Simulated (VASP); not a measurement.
# HgTe (P3_121) in VASP: single point with r2SCAN

Aim: the single point of HgTe with r2SCAN.

All numbers are computed with VASP 6.6.1; they aren't measurements. Logs are shortened: lines on timing, memory, paths and dates and some standing lists are left out, and cuts for length are marked.

## 1. The cell of the first run

Symmetry: P3_121, No. 152, trigonal system. The conventional cell has a = 4.835 Å, b = 4.835 Å, c = 10.824 Å, α = 90.00°, β = 90.00°, γ = 120.00°. Hg (site symmetry 2) has 6 Te at 2.82 to 3.83 Å within 3.9 Å. Te (site symmetry 2) has 6 Hg at 2.82 to 3.83 Å within 3.9 Å.

## 2. Single point, r2SCAN

The input, POSCAR:

```
HgTe
1.0
    4.8346663537      0.0000000000      0.0000000000
   -2.4173331769      4.1869438811      0.0000000000
    0.0000000000      0.0000000000     10.8244691071
Hg Te
3 3
Direct
    0.3161415300      0.3161415300      0.0000000000
    0.0000000000      0.6838584700      0.6666666700
    0.6838584700      0.0000000000      0.3333333300
    0.4855709500      0.4855709500      0.5000000000
    0.0000000000      0.5144290500      0.1666666700
    0.5144290500      0.0000000000      0.8333333300
```

The input, INCAR.step1:

```
PREC = Accurate ; ENCUT = 550
ISMEAR = 0 ; SIGMA = 0.05
LREAL = F ; LASPH = T
NELM = 120 ; NBANDS = 36
GGA = PE ; ALGO = Normal
EDIFF = 1E-5 ; LWAVE = T
LCHARG = F ; GGA_COMPAT = F
```

The input, INCAR.step2:

```
PREC = Accurate ; ENCUT = 550
EDIFF = 1E-6 ; ISMEAR = 0
SIGMA = 0.05 ; LREAL = F
LASPH = T ; NELM = 120
ALGO = Normal ; ISIF = 2
LWAVE = F ; LCHARG = F
METAGGA = R2SCAN ; LMIXTAU = T
NBANDS = 36 ; ISTART = 1
GGA_COMPAT = F
```

The input, KPOINTS:

```
regular mesh
0
Gamma
  6 6 4
```

Potentials or basis: VASP PAW PBE potentials, release 64 (Hg, Te).

Launch:

```sh
$ cat potpaw_PBE.64/Hg/POTCAR potpaw_PBE.64/Te/POTCAR > POTCAR
$ cp INCAR.step1 INCAR
$ mpirun -np 1 vasp_std > vasp.out
$ cp INCAR.step2 INCAR
$ mpirun -np 1 vasp_std > vasp.out
```

OUTCAR:

```text
PREC = Accurate
   ENCUT = 550
   EDIFF = 1E-6
   ISMEAR = 0
   LREAL = F
   LASPH = T
   NELM = 120
   ISIF = 2
   METAGGA = R2SCAN
   ISTART = 1

 ion  position               nearest neighbor table
   1  0.316  0.316  0.000-   5 2.82   6 2.82   5 3.45   6 3.45
   2  0.000  0.684  0.667-   6 2.82   4 2.82   6 3.45   4 3.45
   3  0.684  0.000  0.333-   5 2.82   4 2.82   5 3.45   4 3.45
   4  0.486  0.486  0.500-   2 2.82   3 2.82   2 3.45   3 3.45
   5  0.000  0.514  0.167-   3 2.82   1 2.82   3 3.45   1 3.45
   6  0.514  0.000  0.833-   2 2.82   1 2.82   2 3.45   1 3.45

  LATTYP: Found a hexagonal cell.
 ALAT       =     4.8346663537
 C/A-ratio  =     2.2389278422

  Lattice vectors:

 A1 = (   4.8346663537,   0.0000000000,   0.0000000000)
 A2 = (  -2.4173331769,   4.1869438811,   0.0000000000)
 A3 = (   0.0000000000,   0.0000000000,  10.8244691071)

Analysis of symmetry for initial positions (statically):
=====================================================================
 Subroutine PRICEL returns:
 Original cell was already a primitive cell.

 Routine SETGRP: Setting up the symmetry group for a
 hexagonal supercell.

 Subroutine GETGRP returns: Found  6 space group operations
 (whereof  2 operations were pure point group operations)
 out of a pool of 24 trial point group operations.

The static configuration has the point symmetry C_2 .
 The point group associated with its full space group is D_3 .

Analysis of symmetry for dynamics (positions and initial velocities):
=====================================================================
 Subroutine PRICEL returns:
 Original cell was already a primitive cell.

 Routine SETGRP: Setting up the symmetry group for a
 hexagonal supercell.

 Subroutine GETGRP returns: Found  6 space group operations
 (whereof  2 operations were pure point group operations)
 out of a pool of 24 trial point group operations.

The dynamic configuration has the point symmetry C_2 .
 The point group associated with its full space group is D_3 .

 Subroutine INISYM returns: Found  6 space group operations
 (whereof  2 operations are pure point group operations),
 and found     1 'primitive' translations

----------------------------------------------------------------------------------------

[... 98 lines left out ...]
   NELM   =    120;   NELMIN=  2; NELMDL=  0     # of ELM steps
   EDIFF  = 0.1E-05   stopping-criterion for ELM
   LREAL  =      F    real-space projection
   EDIFFG = 0.1E-04   stopping-criterion for IOM
   NSW    =      0    number of steps for IOM
   IBRION =     -1    ionic relax: 0-MD 1-quasi-New 2-CG
   NFREE  =      0    steps in history (QN), initial steepest desc. (CG)
   ISIF   =      2    stress and relaxation
   ISYM   =      2    0-nonsym 1-usesym 2-fastsym
   POTIM  = 0.5000    time-step for ionic-motion
   TEBEG  =    0.0;   TEEND  =   0.0 temperature during run
   PSTRESS=    0.0 pullay stress
   NELECT =      54.0000    total number of electrons
   NUPDOWN=      -1.0000    fix difference up-down
   EMIN   =  10.00;   EMAX   =-10.00  energy-range for DOS
   EFERMI =   0.00;   METHOD = LEGACY
   ISMEAR =     0;   SIGMA  =   0.05  broadening in eV -4-tet -1-fermi 0-gaus
   EFERMI_NEDOS =   21; number of points for ismear=-14 and -15
   IALGO  =     38    algorithm
   IMIX   =      4    mixing-type and parameters
     AMIX     =   0.40;   BMIX     =  1.00
     AMIX_MAG =   1.60;   BMIX_MAG =  1.00
  volume/ion in A,a.u.               =      36.52       246.44
  Fermi-wavevector in a.u.,A,eV,Ry     =   1.026398  1.939612 14.333654  1.053494
  Thomas-Fermi vector in A             =   2.160289
   LORBIT       =      0    0 simple, 1 ext, 2 COOP (PROOUT), +10 PAW based schemes
   METAGGA = R2SCAN    functional components
   LHFCALC =     F    Hartree Fock is set to
   AEXX    =    0.0000 exact exchange contribution
   IVDW    =     0    specifies the selected vdW correction
   LEPSILON=     F    determine dielectric tensor
   LRPA    =     F    only Hartree local field effects (RPA)
 non-spin polarized calculation
 Gauss-broadening in eV      SIGMA  =   0.05
  energy-cutoff  :      550.00
  volume of cell :      219.11
 maximum number of plane-waves:      6450
 NGX is ok and might be reduce to    40
   NGX = 19   NGY = 19   NGZ = 41

 number of electron      53.9999998 magnetization

 Free energy of the ion-electron system (eV)
  ---------------------------------------------------
  ext. energy  EPLUGINS =         0.00000000
  ---------------------------------------------------
  free energy    TOTEN  =      -224.96564461 eV

  energy without entropy =     -224.96564461  energy(sigma->0) =     -224.96564461

 E-fermi :   2.1695     XC(G=0):  -9.0595

 val. band max:        1.9354575773   @ k =   0.0000   0.0000   0.5000
 cond. band min:       2.5884357083   @ k =   0.0000   0.0000   0.0000
 fundamental gap:      0.6529781309
 Fermi energy:         2.1695142904

 k-point     1 :       0.0000    0.0000    0.0000
  band No.  band energies     occupation
      1      -9.6161      2.00000
      2      -8.9236      2.00000
      3      -8.9236      2.00000
      4      -5.1139      2.00000
      5      -5.1139      2.00000
      6      -4.8627      2.00000
[... 925 lines left out ...]
     35       8.0802      0.00000
     36       8.0802      0.00000

------------------------ aborting loop because EDIFF is reached ----------------------------------------

  FORCE on cell =-STRESS in cart. coord.  units (eV):
  Direction    XX          YY          ZZ          XY          YZ          ZX
  --------------------------------------------------------------------------------------
  -------------------------------------------------------------------------------------
  Total       -4.6972381     -4.6972381     -5.9224374      0.0000000     -0.0000000      0.0000000
  in kB      -34.3465332    -34.3465332    -43.3052759      0.0000000     -0.0000000      0.0000000
  external PRESSURE =     -37.3327807 kB  Pullay stress =       0.0000000 kB

 VOLUME and BASIS-vectors are now :
 -----------------------------------------------------------------------------
  energy-cutoff  :      550.00
  volume of cell :      219.11
      direct lattice vectors                 reciprocal lattice vectors
     4.834666354  0.000000000  0.000000000     0.206839506  0.119418844  0.000000000
    -2.417333177  4.186943881  0.000000000     0.000000000  0.238837689  0.000000000
     0.000000000  0.000000000 10.824469107     0.000000000  0.000000000  0.092383284

 POSITION                                       TOTAL-FORCE (eV/Angst)
 -----------------------------------------------------------------------------------
      0.76422      1.32367      0.00000        -0.039003     -0.067555      0.000000
     -1.65311      2.86328      7.21631        -0.039003      0.067555      0.000000
      3.30623      0.00000      3.60816         0.078006      0.000000     -0.000000
      1.17379      2.03306      5.41223         0.305551      0.529229      0.000000
     -1.24355      2.15389      1.80408         0.305551     -0.529229      0.000000
      2.48709      0.00000      9.02039        -0.611102      0.000000     -0.000000
 -----------------------------------------------------------------------------------
    total drift:                                0.000013     -0.000018      0.000000

  FREE ENERGIE OF THE ION-ELECTRON SYSTEM (eV)
  ---------------------------------------------------
  free  energy   TOTEN  =      -224.9656446051 eV

  energy  without entropy=     -224.9656446051  energy(sigma->0) =     -224.96564461
```

OUTCAR.step1:

```text
PREC = Accurate
   ENCUT = 550
   ISMEAR = 0
   LREAL = F
[... 1173 lines left out ...]
      3.30623      0.00000      3.60816         0.033604     -0.000000     -0.000000
      1.17379      2.03306      5.41223         0.224644      0.389095      0.000000
     -1.24355      2.15389      1.80408         0.224644     -0.389095      0.000000
      2.48709      0.00000      9.02039        -0.449288     -0.000000     -0.000000
 -----------------------------------------------------------------------------------
    total drift:                                0.000013     -0.000018      0.000000

  FREE ENERGIE OF THE ION-ELECTRON SYSTEM (eV)
  ---------------------------------------------------
  free  energy   TOTEN  =       -10.4442606162 eV

  energy  without entropy=      -10.4442606162  energy(sigma->0) =      -10.44426062
```

OSZICAR.step1:

```text
N       E                     dE             d eps       ncg     rms          rms(c)
DAV:   1     0.353371198162E+03    0.35337E+03   -0.23791E+04  1728   0.135E+03
DAV:   2     0.112307014889E+02   -0.34214E+03   -0.32941E+03  1840   0.294E+02
DAV:   3    -0.107997934229E+02   -0.22030E+02   -0.21835E+02  2076   0.723E+01
DAV:   4    -0.111399583458E+02   -0.34016E+00   -0.33942E+00  2084   0.795E+00
DAV:   5    -0.111438235466E+02   -0.38652E-02   -0.38651E-02  1924   0.940E-01    0.918E+00
DAV:   6    -0.104645057345E+02    0.67932E+00   -0.17184E+00  1812   0.981E+00    0.761E+00
DAV:   7    -0.104475045116E+02    0.17001E-01   -0.40356E-01  1856   0.254E+00    0.311E+00
DAV:   8    -0.104443732938E+02    0.31312E-02   -0.35301E-02  1820   0.139E+00    0.737E-01
DAV:   9    -0.104442672338E+02    0.10606E-03   -0.66124E-03  1844   0.556E-01    0.154E-01
DAV:  10    -0.104442070671E+02    0.60167E-04   -0.59850E-04  1812   0.183E-01    0.984E-02
DAV:  11    -0.104442652172E+02   -0.58150E-04   -0.27035E-04  1812   0.808E-02    0.436E-02
DAV:  12    -0.104442606162E+02    0.46009E-05   -0.28690E-05  1612   0.239E-02
   1 F= -.10444261E+02 E0= -.10444261E+02  d E =-.579143E-12
```

Wall time 14 min (1 thread of Oxide Virtual Turin-like, shared host); peak memory 0.44 GiB.

What came out:

```yaml
Free_energy: -224.9656 eV
Pressure: -3.7 GPa
Largest_force: 0.611 eV/Å
Band_gap_on_the_k_mesh: 0.65 eV (least direct gap 0.80 eV)
```

Forces on the atoms (eV/Å):
```
Hg  -0.039 -0.068  0.000
Hg  -0.039  0.068  0.000
Hg   0.078  0.000  0.000
Te   0.306  0.529  0.000
Te   0.306 -0.529  0.000
Te  -0.611  0.000  0.000
```

Caveat: the cell stands under tension; the PAW data sets were made with another functional, which shifts forces and pressure a little; spin-orbit coupling is left out, which moves the levels of the heavy elements. A k mesh can miss the band edges.
